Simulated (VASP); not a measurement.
# NaW16 (a cell with a defect) in VASP: single point with PBE+D3(BJ)

Aim: the single point of NaW16 (a cell with a defect) with PBE+D3(BJ).

All numbers are computed with VASP 6.6.1; they aren't measurements. Logs are shortened: lines on timing, memory, paths and dates and some standing lists are left out, and cuts for length are marked.

## 1. The cell of the first run

The cell holds a defect, 17 atoms: a = 6.320 Å, b = 6.320 Å, c = 6.320 Å, α = 90.00°, β = 90.00°, γ = 90.00°.

## 2. Single point, PBE+D3(BJ)

Contents of INCAR:

```
SYSTEM = NaW16
PREC = Accurate ; ENCUT = 520
EDIFF = 1E-7 ; ISMEAR = 0
SIGMA = 0.15 ; LREAL = Auto
LASPH = .TRUE. ; NELM = 60
ALGO = Normal ; ISIF = 2
LWAVE = .FALSE. ; LCHARG = .FALSE.
GGA = PE ; IVDW = 12
NBANDS = 130
```

Contents of KPOINTS:

```
regular mesh
0
G
  3 3 3
  0 0 0
```

Contents of POSCAR:

```
NaW16
1.0
    6.3200000000      0.0000000000      0.0000000000
    0.0000000000      6.3200000000      0.0000000000
    0.0000000000      0.0000000000      6.3200000000
W Na
16 1
Direct
    0.0055838608     -0.0092738924      0.0004303797
    0.4836814873     -0.0139180380     -0.0029650316
   -0.0020830696      0.5023047468      0.0088283228
   -0.0024811709      0.0035655063      0.5047577532
    0.2423004747      0.2505474684      0.2535821203
    0.4929447785      0.5041868671      0.0075924051
    0.5017428797      0.0084704114      0.5029575949
    0.7269678797      0.2018837025      0.1877213608
    0.0616765823      0.5517118671      0.5226898734
    0.2510457278      0.7615873418      0.2459824367
    0.2433036392      0.2489392405      0.7575849684
    0.4659199367      0.5166615506      0.5114740506
    0.7465708861      0.7482835443      0.2542148734
    0.7393272152      0.2356781646      0.7872563291
    0.2540185127      0.7655643987      0.7666591772
    0.7482015823      0.7441403481      0.7497441456
    0.7931563291      0.3733109177      0.4599281646
```

Potentials or basis: VASP PAW PBE potentials, release 64 (W_sv, Na_pv).

Run with:

```console
cat potpaw_PBE.64/W_sv/POTCAR potpaw_PBE.64/Na_pv/POTCAR > POTCAR
mpirun -np 1 vasp_std > vasp.out
```

OUTCAR:

```text
SYSTEM = NaW16
   PREC = Accurate
   ENCUT = 520
   EDIFF = 1E-7
   ISMEAR = 0
   LREAL = Auto
   LASPH = .TRUE.
   NELM = 60
   ISIF = 2
   GGA = PE
   IVDW = 12
 IVDW          = 12

 ion  position               nearest neighbor table
   1  0.006  0.991  0.000-   8 2.51  15 2.58  10 2.63  14 2.65  11 2.70   5 2.74  16 2.75  13 2.76
                             2 3.02   3 3.09   4 3.13   4 3.19   3 3.23   2 3.30
   2  0.484  0.986  0.997-   8 2.38  15 2.48  10 2.58  14 2.62  11 2.71  16 2.75  13 2.77   5 2.78
                             1 3.02   6 3.05   7 3.13   7 3.20   6 3.28   1 3.30
   3  0.998  0.502  0.009-   5 2.70  13 2.71  14 2.73  11 2.74  10 2.74  16 2.74  15 2.78   8 2.80
                             1 3.09   9 3.11   6 3.13   6 3.19   1 3.23   9 3.29
   4  0.998  0.004  0.505-  17 2.68   5 2.71  11 2.71  16 2.75  10 2.75  13 2.76  15 2.76  14 2.83
                             9 2.89   8 2.92   7 3.13   1 3.13   7 3.19   1 3.19   9 3.49
   5  0.242  0.251  0.254-   3 2.70   4 2.71  12 2.74   1 2.74   6 2.74   7 2.74   2 2.78   9 2.80
                            10 3.09   8 3.11  11 3.13  11 3.19  10 3.23   8 3.30
   6  0.493  0.504  0.008-   8 2.67  14 2.69  10 2.69  15 2.71  13 2.72   5 2.74  16 2.75  11 2.75
                             2 3.05   3 3.13  12 3.14  12 3.19   3 3.19   2 3.28
   7  0.502  0.008  0.503-   8 2.74   5 2.74  14 2.75  11 2.75  13 2.75  10 2.75  15 2.75  16 2.77
                            17 2.96  12 3.12   2 3.13   4 3.13   4 3.19   2 3.20  12 3.22
   8  0.727  0.202  0.188-  17 2.08   2 2.38   1 2.51  14 2.54   6 2.67   7 2.74   3 2.80  13 2.90
                             4 2.92   5 3.11  12 3.30   5 3.30  13 3.48
   9  0.062  0.552  0.523-  17 2.08  15 2.38  10 2.50  12 2.57  11 2.68  16 2.73   5 2.80   4 2.89
                            13 2.90   3 3.11   3 3.29  14 3.31   4 3.49
  10  0.251  0.762  0.246-   9 2.50   2 2.58   1 2.63  12 2.66   6 2.69   3 2.74   4 2.75   7 2.75
                            15 3.03   5 3.09  13 3.13  13 3.19   5 3.23  15 3.29
  11  0.243  0.249  0.758-   9 2.68  12 2.69   1 2.70   2 2.71   4 2.71   3 2.74   7 2.75   6 2.75
                            15 3.06   5 3.13  14 3.14   5 3.19  14 3.19  15 3.27
  12  0.466  0.517  0.511-  17 2.28   9 2.57  15 2.62  10 2.66  11 2.69   5 2.74  16 2.74  13 2.82
                            14 3.03   7 3.12   6 3.14   6 3.19   7 3.22   8 3.30
  13  0.747  0.748  0.254-   3 2.71   6 2.72  17 2.72   7 2.75   1 2.76   4 2.76   2 2.77  12 2.82
                             9 2.90   8 2.90  16 3.13  10 3.13  16 3.19  10 3.19   8 3.48
  14  0.739  0.236  0.787-  17 2.27   8 2.54   2 2.62   1 2.65   6 2.69   3 2.73   7 2.75   4 2.83
                            12 3.03  16 3.12  11 3.14  11 3.19  16 3.22   9 3.31
  15  0.254  0.766  0.767-   9 2.38   2 2.48   1 2.58  12 2.62   6 2.71   7 2.75   4 2.76   3 2.78
                            10 3.03  11 3.06  16 3.13  16 3.20  11 3.27  10 3.29
  16  0.748  0.744  0.750-   9 2.73   3 2.74  12 2.74   6 2.75   4 2.75   2 2.75   1 2.75   7 2.77
                            17 2.99  14 3.12  15 3.13  13 3.13  13 3.19  15 3.20  14 3.22
  17  0.793  0.373  0.460-   8 2.08   9 2.08  14 2.27  12 2.28   4 2.68  13 2.72   7 2.96  16 2.99

  LATTYP: Found a simple cubic cell.
 ALAT       =     6.3200000000

  Lattice vectors:

 A1 = (   6.3200000000,   0.0000000000,   0.0000000000)
 A2 = (   0.0000000000,   6.3200000000,   0.0000000000)
 A3 = (   0.0000000000,   0.0000000000,   6.3200000000)

Analysis of symmetry for initial positions (statically):
=====================================================================
 Subroutine PRICEL returns:
 Original cell was already a primitive cell.

 Routine SETGRP: Setting up the symmetry group for a
 simple cubic supercell.

 Subroutine GETGRP returns: Found  1 space group operations
 (whereof  1 operations were pure point group operations)
 out of a pool of 48 trial point group operations.

The static configuration has the point symmetry C_1 .

Analysis of symmetry for dynamics (positions and initial velocities):
=====================================================================
 Subroutine PRICEL returns:
 Original cell was already a primitive cell.

 Routine SETGRP: Setting up the symmetry group for a
 simple cubic supercell.

 Subroutine GETGRP returns: Found  1 space group operations
 (whereof  1 operations were pure point group operations)
 out of a pool of 48 trial point group operations.

The dynamic configuration has the point symmetry C_1 .

 Subroutine INISYM returns: Found  1 space group operations
 (whereof  1 operations are pure point group operations),
 and found     1 'primitive' translations

----------------------------------------------------------------------------------------

                                     Primitive cell

  volume of cell :     252.4360

  direct lattice vectors                    reciprocal lattice vectors
     6.320000000  0.000000000  0.000000000     0.158227848  0.000000000  0.000000000
     0.000000000  6.320000000  0.000000000     0.000000000  0.158227848  0.000000000
     0.000000000  0.000000000  6.320000000     0.000000000  0.000000000  0.158227848

  length of vectors
     6.320000000  6.320000000  6.320000000     0.158227848  0.158227848  0.158227848

  position of ions in fractional coordinates (direct lattice)
     0.005583861  0.990726108  0.000430380
     0.483681487  0.986081962  0.997034968
     0.997916930  0.502304747  0.008828323
     0.997518829  0.003565506  0.504757753
     0.242300475  0.250547468  0.253582120
     0.492944778  0.504186867  0.007592405
[... 9 lines left out ...]
     0.748201582  0.744140348  0.749744146
     0.793156329  0.373310918  0.459928165

  ion indices of the primitive-cell ions
   primitive index   ion index
                 1           1
                 2           2
                 3           3
                 4           4
                 5           5
                 6           6
[... 9 lines left out ...]
                16          16
                17          17

----------------------------------------------------------------------------------------

 KPOINTS: regular mesh

Automatic generation of k-mesh.
 Grid dimensions read from file:
 generate k-points for:    3    3    3

 Generating k-lattice:

  Cartesian coordinates                     Fractional coordinates (reciprocal lattice)
     0.052742616  0.000000000  0.000000000     0.333333333  0.000000000  0.000000000
     0.000000000  0.052742616  0.000000000     0.000000000  0.333333333  0.000000000
     0.000000000  0.000000000  0.052742616     0.000000000  0.000000000  0.333333333

  Length of vectors
     0.052742616  0.052742616  0.052742616

  Shift w.r.t. Gamma in fractional coordinates (k-lattice)
     0.000000000  0.000000000  0.000000000

 Subroutine IBZKPT returns following result:
 ===========================================

 Found     14 irreducible k-points:

 Following reciprocal coordinates:
            Coordinates               Weight
  0.000000  0.000000  0.000000      1.000000
  0.333333  0.000000  0.000000      2.000000
  0.000000  0.333333  0.000000      2.000000
  0.000000  0.000000  0.333333      2.000000
  0.333333  0.333333  0.000000      2.000000
  0.000000  0.333333  0.333333      2.000000
  0.333333  0.000000  0.333333      2.000000
 -0.333333  0.333333  0.000000      2.000000
 -0.333333  0.000000  0.333333      2.000000
  0.000000 -0.333333  0.333333      2.000000
  0.333333  0.333333  0.333333      2.000000
 -0.333333  0.333333  0.333333      2.000000
 -0.333333 -0.333333  0.333333      2.000000
  0.333333 -0.333333  0.333333      2.000000
   k-points           NKPTS =     14   k-points in BZ     NKDIM =     14   number of bands    NBANDS=    130
   number of dos      NEDOS =    301   number of ions     NIONS =     17
   total plane-waves  NPLWV = 110592
   dimension x,y,z NGX =    48 NGY =   48 NGZ =   48
   dimension x,y,z NGXF=    96 NGYF=   96 NGZF=   96
   ions per type =              16   1
   NGX,Y,Z   is equivalent  to a cutoff of  12.63, 12.63, 12.63 a.u.
   NGXF,Y,Z  is equivalent  to a cutoff of  25.25, 25.25, 25.25 a.u.
 SYSTEM =  NaW16
   PREC   = accura    normal or accurate (medium, high low for compatibility)
   ISTART =      0    job   : 0-new  1-cont  2-samecut
   ICHARG =      2    charge: 1-file 2-atom 10-const
   ISPIN  =      1    spin polarized calculation?
   LNONCOLLINEAR =      F non collinear calculations
   LSORBIT =      F    spin-orbit coupling
   LASPH  =      T    aspherical Exc in radial PAW
   ENCUT  =  520.0 eV  38.22 Ry    6.18 a.u.  11.75 11.75 11.75*2*pi/ulx,y,z
   NELM   =     60;   NELMIN=  2; NELMDL= -5     # of ELM steps
   EDIFF  = 0.1E-06   stopping-criterion for ELM
   LREAL  =      T    real-space projection
   EDIFFG = 0.1E-05   stopping-criterion for IOM
   NSW    =      0    number of steps for IOM
   IBRION =     -1    ionic relax: 0-MD 1-quasi-New 2-CG
   NFREE  =      0    steps in history (QN), initial steepest desc. (CG)
   ISIF   =      2    stress and relaxation
   ISYM   =      2    0-nonsym 1-usesym 2-fastsym
   POTIM  = 0.5000    time-step for ionic-motion
   TEBEG  =    0.0;   TEEND  =   0.0 temperature during run
   PSTRESS=    0.0 pullay stress
   NELECT =     231.0000    total number of electrons
   NUPDOWN=      -1.0000    fix difference up-down
   EMIN   =  10.00;   EMAX   =-10.00  energy-range for DOS
   EFERMI =   0.00;   METHOD = LEGACY
   ISMEAR =     0;   SIGMA  =   0.15  broadening in eV -4-tet -1-fermi 0-gaus
   EFERMI_NEDOS =   21; number of points for ismear=-14 and -15
   IALGO  =     38    algorithm
   IMIX   =      4    mixing-type and parameters
     AMIX     =   0.40;   BMIX     =  1.00
     AMIX_MAG =   1.60;   BMIX_MAG =  1.00
  volume/ion in A,a.u.               =      14.85       100.21
  Fermi-wavevector in a.u.,A,eV,Ry     =   1.589382  3.003497 34.370175  2.526137
  Thomas-Fermi vector in A             =   2.688240
   LORBIT       =      0    0 simple, 1 ext, 2 COOP (PROOUT), +10 PAW based schemes
   GGA     = PE    functional components
   LHFCALC =     F    Hartree Fock is set to
   AEXX    =    0.0000 exact exchange contribution
   IVDW    =    12    specifies the selected vdW correction
   LEPSILON=     F    determine dielectric tensor
   LRPA    =     F    only Hartree local field effects (RPA)
 non-spin polarized calculation
 Gauss-broadening in eV      SIGMA  =   0.15
  energy-cutoff  :      520.00
  volume of cell :      252.44
 maximum number of plane-waves:      6859
   NGX = 23   NGY = 23   NGZ = 23

 number of electron     231.0000006 magnetization

 Free energy of the ion-electron system (eV)
  ---------------------------------------------------
  ext. energy  EPLUGINS =         0.00000000
  ---------------------------------------------------
  free energy    TOTEN  =      -194.26965081 eV

  energy without entropy =     -194.17239625  energy(sigma->0) =     -194.22102353

 E-fermi :  11.7533     XC(G=0): -13.7738

 val. band max:       11.7513625158   @ k =   0.3333   0.3333   0.0000
 cond. band min:      11.7868521538   @ k =   0.3333   0.0000   0.0000
 fundamental gap:      0.0354896380
 Fermi energy:        11.7532694809

 k-point     1 :       0.0000    0.0000    0.0000
  band No.  band energies     occupation
      1     -62.2365      2.00000
      2     -62.1317      2.00000
      3     -62.1211      2.00000
      4     -62.1019      2.00000
      5     -62.0976      2.00000
      6     -62.0917      2.00000
[... 119 lines left out ...]
    126      13.5222      0.00000
    127      13.8094      0.00000

 k-point     2 :       0.3333    0.0000    0.0000
  band No.  band energies     occupation
      1     -62.2198      2.00000
      2     -62.1569      2.00000
      3     -62.1265      2.00000
      4     -62.1105      2.00000
      5     -62.0974      2.00000
      6     -62.0902      2.00000
[... 1679 lines left out ...]
    126      13.7039      0.00000
    127      13.7311      0.00000
 [bands above 127 left out]

------------------------ aborting loop because EDIFF is reached ----------------------------------------

 Edisp (eV)  -12.15314

 E8    (eV) :    -6.2189

  FORCE on cell =-STRESS in cart. coord.  units (eV):
  Direction    XX          YY          ZZ          XY          YZ          ZX
  --------------------------------------------------------------------------------------
  -------------------------------------------------------------------------------------
  Total      40.26165    37.59229    40.44101     7.13955     6.96675     3.41798
  in kB     255.53531   238.59322   256.67371    45.31375    44.21703    21.69345
  external pressure =      250.27 kB  Pullay stress =        0.00 kB

 VOLUME and BASIS-vectors are now :
 -----------------------------------------------------------------------------
  energy-cutoff  :      520.00
  volume of cell :      252.44
      direct lattice vectors                 reciprocal lattice vectors
     6.320000000  0.000000000  0.000000000     0.158227848  0.000000000  0.000000000
     0.000000000  6.320000000  0.000000000     0.000000000  0.158227848  0.000000000
     0.000000000  0.000000000  6.320000000     0.000000000  0.000000000  0.158227848

 POSITION                                       TOTAL-FORCE (eV/Angst)
 -----------------------------------------------------------------------------------
      0.03529      6.26139      0.00272         0.004421     -0.010228     -0.005800
      3.05687      6.23204      6.30126        -0.029988     -0.024091     -0.024522
      6.30684      3.17457      0.05580         0.000618     -0.000305     -0.000286
      6.30432      0.02253      3.19007         0.004792     -0.005448      0.001741
      1.53134      1.58346      1.60264         0.004000     -0.004607     -0.004488
      3.11541      3.18646      0.04798        -0.001550      0.000654      0.003109
[... 9 lines left out ...]
      4.72863      4.70297      4.73838        -0.007205      0.007417      0.001020
      5.01275      2.35932      2.90675        -0.085815      0.005364      0.077992
 -----------------------------------------------------------------------------------
    total drift:                               -0.002588     -0.001490      0.000630

  FREE ENERGIE OF THE ION-ELECTRON SYSTEM (eV)
  ---------------------------------------------------
  free  energy   TOTEN  =      -206.4227904200 eV

  energy  without entropy=     -206.3255358597  energy(sigma->0) =     -206.37416314
```

It took 16 min on 1 thread of Intel Xeon Platinum 8375C at 2.90GHz (Ice Lake), shared host; peak memory 0.5 GiB.

Results:

| Quantity | Value |
| --- | --- |
| Free energy | -206.4228 eV |
| Pressure | 25.0 GPa |
| Largest force | 0.116 eV/Å |
| Band gap on the k mesh | zero (an odd number of electrons rules out a gap without spin polarisation) |
| Dispersion energy per atom | -0.715 eV |

Forces on the atoms (eV/Å):
```
W    0.004 -0.010 -0.006
W   -0.030 -0.024 -0.025
W    0.001  0.000  0.000
W    0.005 -0.005  0.002
W    0.004 -0.005 -0.004
W   -0.002  0.001  0.003
W   -0.007 -0.007  0.006
W    0.008 -0.035 -0.063
W    0.078  0.040  0.000
W    0.011  0.012 -0.011
W    0.002 -0.003  0.001
W   -0.006  0.003 -0.002
W   -0.001  0.003  0.001
W   -0.001 -0.009 -0.007
W    0.028  0.028  0.026
W   -0.007  0.007  0.001
Na  -0.086  0.005  0.078
```

Stress tensor (GPa, compression positive):
```
25.55  4.53  2.17
 4.53 23.86  4.42
 2.17  4.42 25.67
```

Caveat: atoms lie so close that the PAW spheres overlap strongly, which falsifies energies and pressures; spin-orbit coupling is left out, which moves the levels of the heavy elements.

The gap in the log of VASP goes by the Fermi energy; the results here count the filled bands.